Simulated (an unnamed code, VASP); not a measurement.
# BaO: VASP beside the unnamed code

```
Ba O
1.0
     0.00000    2.67631    2.67631
     2.67631    0.00000    2.67631
     2.67631    2.67631    0.00000
Ba O
1 1
Direct
  0.00000 0.00000 0.00000
  0.50000 0.50000 0.50000
```

Change from the starting cell: hydrostatic strain -3.5%.

Alike in both runs: task single point; functional PBE; k mesh 8 × 8 × 8; occupations fermi-dirac, width 0.02 eV; no spin polarisation.

|  | VASP | unnamed code |
| --- | --- | --- |
| version | VASP 6.6.1 | unnamed code |
| potentials or method | VASP PAW PBE potentials, release 64 (Ba_sv, O) | plane waves, PAW |
| plane-wave cutoff (eV) | 600 | 420 |
| valence electrons in the cell | 16 | 16 |

The unnamed code gave:

| Quantity | Value |
| --- | --- |
| gap on the k mesh at the Fermi level (eV) | 1.64 |
| pressure (GPa) | 11.1 |

Q: What did VASP give for the same quantities?

A: gap on the k mesh at the Fermi level (eV): 1.56; pressure (GPa): 13.6.

The functional is the same, so the differences come from potentials, cutoffs and numerics.

Neither program's run includes spin-orbit coupling.
